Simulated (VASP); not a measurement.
# KPd2Se2I (Cmmm) in VASP: single point with PBE

Aim: the single point of KPd2Se2I with PBE.

Everything below comes from runs of VASP 6.6.1. Logs are shortened: lines on timing, memory, paths and dates and some standing lists are left out, and cuts for length are marked.

**1. The cell of the first run**

It takes space group Cmmm (No. 65, orthorhombic). The conventional cell has a = 6.634 Å, b = 11.918 Å, c = 3.832 Å, α = 90.00°, β = 90.00°, γ = 90.00°. Within 4.9 Å of K (site symmetry mmm) lie 6 Pd at 3.72 to 4.00 Å and 4 I at 3.83 Å and 2 K at 3.83 Å and 8 Se at 3.91 Å. Within 4.1 Å of Pd (site symmetry m2m) lie 4 Se at 2.64 Å and 2 I at 2.95 Å and 4 Pd at 3.63 to 3.83 Å and 3 K at 3.72 to 4.00 Å. Within 3.5 Å of Se (site symmetry 2/m) lie 4 Pd at 2.64 Å and 2 Se at 3.32 Å and 2 I at 3.41 Å. I (site symmetry mmm) has 4 Pd at 2.95 Å and 4 Se at 3.41 Å and 4 K at 3.83 Å and 2 I at 3.83 Å within 3.9 Å.

The cell was generated, and may not be a known phase.

**2. Single point, PBE**

INCAR reads:

```
SYSTEM = KPd2Se2I
PREC = Accurate
ENCUT = 500
EDIFF = 1E-6
ISMEAR = 0
SIGMA = 0.15
LREAL = .FALSE.
LASPH = .TRUE.
NELM = 120
ALGO = Normal
ISIF = 2
LWAVE = .FALSE.
LCHARG = .FALSE.
GGA = PE
NBANDS = 33
GGA_COMPAT = .FALSE.
```

KPOINTS reads:

```
Automatic mesh
0
G
  2 2 3
  0 0 0
```

POSCAR reads:

```
KPd2Se2I
1.0
    3.3167736645     -5.9592402618      0.0000000000
    3.3167736645      5.9592402618      0.0000000000
    0.0000000000      0.0000000000      3.8317519581
K Pd Se I
1 2 2 1
Direct
    0.0000000000      0.0000000000      0.0000000000
    0.6882603609      0.3117396391      0.0000000000
    0.3117396391      0.6882603609      0.0000000000
    0.5000000000      0.0000000000      0.5000000000
    0.0000000000      0.5000000000      0.5000000000
    0.5000000000      0.5000000000      0.5000000000
```

Potentials or basis: VASP PAW PBE potentials, release 64 (K_sv, Pd, Se, I).

Started as:

```bash
$ cat potpaw_PBE.64/K_sv/POTCAR potpaw_PBE.64/Pd/POTCAR potpaw_PBE.64/Se/POTCAR potpaw_PBE.64/I/POTCAR > POTCAR
$ mpirun -np 1 vasp_std > vasp.out
```

OUTCAR:

```text
SYSTEM = KPd2Se2I
   PREC = Accurate
   ENCUT = 500
   EDIFF = 1E-6
   ISMEAR = 0
   LREAL = .FALSE.
   LASPH = .TRUE.
   NELM = 120
   ISIF = 2
   GGA = PE

 ion  position               nearest neighbor table
   1  0.000  0.000  0.000-
   2  0.688  0.312  0.000-   4 2.64   5 2.64   4 2.64   5 2.64   6 2.95   6 2.95
   3  0.312  0.688  0.000-   4 2.64   5 2.64   4 2.64   5 2.64   6 2.95   6 2.95
   4  0.500  0.000  0.500-   2 2.64   3 2.64   2 2.64   3 2.64
   5  0.000  0.500  0.500-   2 2.64   3 2.64   2 2.64   3 2.64
   6  0.500  0.500  0.500-   2 2.95   3 2.95   2 2.95   3 2.95

  LATTYP: Found a base centered orthorhombic cell.
 ALAT       =     6.6335473290
 B/A-ratio  =     1.7966978952
 C/A-ratio  =     0.5776324142

  Lattice vectors:

 A1 = (   3.3167736645,  -5.9592402618,   0.0000000000)
 A2 = (   3.3167736645,   5.9592402618,   0.0000000000)
 A3 = (   0.0000000000,   0.0000000000,   3.8317519581)

Analysis of symmetry for initial positions (statically):
=====================================================================
 Subroutine PRICEL returns:
 Original cell was already a primitive cell.

 Routine SETGRP: Setting up the symmetry group for a
 base centered orthorhombic supercell.

 Subroutine GETGRP returns: Found  8 space group operations
 (whereof  8 operations were pure point group operations)
 out of a pool of  8 trial point group operations.

The static configuration has the point symmetry D_2h.

Analysis of symmetry for dynamics (positions and initial velocities):
=====================================================================
 Subroutine PRICEL returns:
 Original cell was already a primitive cell.

 Routine SETGRP: Setting up the symmetry group for a
 base centered orthorhombic supercell.

 Subroutine GETGRP returns: Found  8 space group operations
 (whereof  8 operations were pure point group operations)
 out of a pool of  8 trial point group operations.

The dynamic configuration has the point symmetry D_2h.

 Subroutine INISYM returns: Found  8 space group operations
 (whereof  8 operations are pure point group operations),
 and found     1 'primitive' translations

[... 82 lines left out ...]
   NELM   =    120;   NELMIN=  2; NELMDL= -5     # of ELM steps
   EDIFF  = 0.1E-05   stopping-criterion for ELM
   LREAL  =      F    real-space projection
   EDIFFG = 0.1E-04   stopping-criterion for IOM
   NSW    =      0    number of steps for IOM
   IBRION =     -1    ionic relax: 0-MD 1-quasi-New 2-CG
   NFREE  =      0    steps in history (QN), initial steepest desc. (CG)
   ISIF   =      2    stress and relaxation
   ISYM   =      2    0-nonsym 1-usesym 2-fastsym
   POTIM  = 0.5000    time-step for ionic-motion
   TEBEG  =    0.0;   TEEND  =   0.0 temperature during run
   PSTRESS=    0.0 pullay stress
   NELECT =      48.0000    total number of electrons
   NUPDOWN=      -1.0000    fix difference up-down
   EMIN   =  10.00;   EMAX   =-10.00  energy-range for DOS
   EFERMI =   0.00;   METHOD = LEGACY
   ISMEAR =     0;   SIGMA  =   0.15  broadening in eV -4-tet -1-fermi 0-gaus
   EFERMI_NEDOS =   21; number of points for ismear=-14 and -15
   IALGO  =     38    algorithm
   IMIX   =      4    mixing-type and parameters
     AMIX     =   0.40;   BMIX     =  1.00
     AMIX_MAG =   1.60;   BMIX_MAG =  1.00
  volume/ion in A,a.u.               =      25.25       170.36
  Fermi-wavevector in a.u.,A,eV,Ry     =   1.116119  2.109159 16.949075  1.245722
  Thomas-Fermi vector in A             =   2.252730
   LORBIT       =      0    0 simple, 1 ext, 2 COOP (PROOUT), +10 PAW based schemes
   GGA     = PE    functional components
   LHFCALC =     F    Hartree Fock is set to
   AEXX    =    0.0000 exact exchange contribution
   IVDW    =     0    specifies the selected vdW correction
   LEPSILON=     F    determine dielectric tensor
   LRPA    =     F    only Hartree local field effects (RPA)
 non-spin polarized calculation
 Gauss-broadening in eV      SIGMA  =   0.15
  energy-cutoff  :      500.00
  volume of cell :      151.47
 maximum number of plane-waves:      3864
 NGX is ok and might be reduce to    50

 number of electron      48.0000014 magnetization

 Free energy of the ion-electron system (eV)
  ---------------------------------------------------
  ext. energy  EPLUGINS =         0.00000000
  ---------------------------------------------------
  free energy    TOTEN  =       -22.11410393 eV

  energy without entropy =      -22.07525817  energy(sigma->0) =      -22.09468105

 E-fermi :   4.5393     XC(G=0):  -9.5316

 val. band max:        4.5147459963   @ k =   0.5000   0.0000   0.3333
 cond. band min:       4.8811247281   @ k =   0.5000   0.0000   0.0000
 fundamental gap:      0.3663787318
 Fermi energy:         4.5392698126

 k-point     1 :       0.0000    0.0000    0.0000
  band No.  band energies     occupation
      1     -26.2790      2.00000
      2      -9.7556      2.00000
      3      -9.7185      2.00000
      4      -9.7160      2.00000
      5      -9.5831      2.00000
      6      -8.3276      2.00000
[... 205 lines left out ...]
     32      10.1887      0.00000
     33      10.1894      0.00000

------------------------ aborting loop because EDIFF is reached ----------------------------------------

  FORCE on cell =-STRESS in cart. coord.  units (eV):
  Direction    XX          YY          ZZ          XY          YZ          ZX
  --------------------------------------------------------------------------------------
  -------------------------------------------------------------------------------------
  Total        0.1550560      0.3318912     -0.4062010      0.0000000      0.0000000      0.0000000
  in kB        1.6400805      3.5105257     -4.2965258      0.0000000      0.0000000      0.0000000
  external PRESSURE =       0.2846934 kB  Pullay stress =       0.0000000 kB

 VOLUME and BASIS-vectors are now :
 -----------------------------------------------------------------------------
  energy-cutoff  :      500.00
  volume of cell :      151.47
      direct lattice vectors                 reciprocal lattice vectors
     3.316773664 -5.959240262  0.000000000     0.150748906 -0.083903313  0.000000000
     3.316773664  5.959240262  0.000000000     0.150748906  0.083903313  0.000000000
     0.000000000  0.000000000  3.831751958     0.000000000  0.000000000  0.260977227

 POSITION                                       TOTAL-FORCE (eV/Angst)
 -----------------------------------------------------------------------------------
      0.00000      0.00000      0.00000         0.000000      0.000000      0.000000
      3.31677     -2.24378      0.00000         0.000000     -0.017721     -0.000000
      3.31677      2.24378      0.00000         0.000000      0.017721      0.000000
      1.65839     -2.97962      1.91588         0.000000      0.000000      0.000000
      1.65839      2.97962      1.91588         0.000000      0.000000      0.000000
      3.31677      0.00000      1.91588        -0.000000      0.000000      0.000000
 -----------------------------------------------------------------------------------
    total drift:                               -0.000000      0.000000     -0.000000

  FREE ENERGIE OF THE ION-ELECTRON SYSTEM (eV)
  ---------------------------------------------------
  free  energy   TOTEN  =       -22.1141039344 eV

  energy  without entropy=      -22.0752581685  energy(sigma->0) =      -22.09468105
```

OSZICAR:

```text
N       E                     dE             d eps       ncg     rms          rms(c)
DAV:   1     0.288634399368E+03    0.28863E+03   -0.20975E+04   396   0.127E+03
DAV:   2    -0.452631397007E+01   -0.29316E+03   -0.27448E+03   458   0.278E+02
DAV:   3    -0.217701172743E+02   -0.17244E+02   -0.16844E+02   511   0.643E+01
DAV:   4    -0.224491709920E+02   -0.67905E+00   -0.67826E+00   592   0.104E+01
DAV:   5    -0.224568258943E+02   -0.76549E-02   -0.76538E-02   528   0.115E+00    0.112E+01
DAV:   6    -0.222029521475E+02    0.25387E+00   -0.79756E-01   478   0.642E+00    0.715E+00
DAV:   7    -0.221927082405E+02    0.10244E-01   -0.61311E-01   479   0.618E+00    0.387E+00
DAV:   8    -0.221156344557E+02    0.77074E-01   -0.19111E-01   486   0.355E+00    0.120E+00
DAV:   9    -0.221142860517E+02    0.13484E-02   -0.25251E-02   503   0.776E-01    0.536E-01
DAV:  10    -0.221143182020E+02   -0.32150E-04   -0.62712E-03   550   0.499E-01    0.149E-01
DAV:  11    -0.221140782654E+02    0.23994E-03   -0.13041E-03   440   0.275E-01    0.506E-02
DAV:  12    -0.221140998740E+02   -0.21609E-04   -0.24145E-04   493   0.885E-02    0.217E-02
DAV:  13    -0.221141028400E+02   -0.29660E-05   -0.30250E-05   536   0.328E-02    0.659E-03
DAV:  14    -0.221141038514E+02   -0.10114E-05   -0.37050E-06   456   0.985E-03    0.353E-03
DAV:  15    -0.221141039344E+02   -0.82984E-07   -0.30185E-07   325   0.324E-03
   1 F= -.22114104E+02 E0= -.22094681E+02  d E =-.388458E-01
```

stdout:

```text
POSCAR found type information on POSCAR K PdSeI
 POSCAR found :  4 types and       6 ions
 scaLAPACK will be used
 LDA part: xc-table for (Slater+PW92), standard interpolation
 POSCAR, INCAR and KPOINTS ok, starting setup
 FFT: planning ... GRIDC
 FFT: planning ... GRID_SOFT
 FFT: planning ... GRID
 WAVECAR not read
 entering main loop
```

It took 43 s on 1 thread of Intel Xeon 8481C, shared host; peak memory 0.26 GiB.

Results:

```yaml
Free_energy: -22.1141 eV
Pressure: 0.0 GPa
Largest_force: 0.018 eV/Å
Band_gap_on_the_k_mesh: zero (bands 24 and 25 overlap by 0.86 eV)
```

Forces on the atoms (eV/Å):
```
K    0.000  0.000  0.000
Pd   0.000 -0.018  0.000
Pd   0.000  0.018  0.000
Se   0.000  0.000  0.000
Se   0.000  0.000  0.000
I    0.000  0.000  0.000
```

Stress tensor (GPa, compression positive):
```
 0.16  0.00  0.00
 0.00  0.35  0.00
 0.00  0.00 -0.43
```

Caveat: the k points lie up to 0.55 Å⁻¹ apart, too coarse for converged energies and pressures of a metal; spin-orbit coupling is left out, which moves the levels of the heavy elements.

The gap in the log of VASP goes by the Fermi energy; the results here count the filled bands.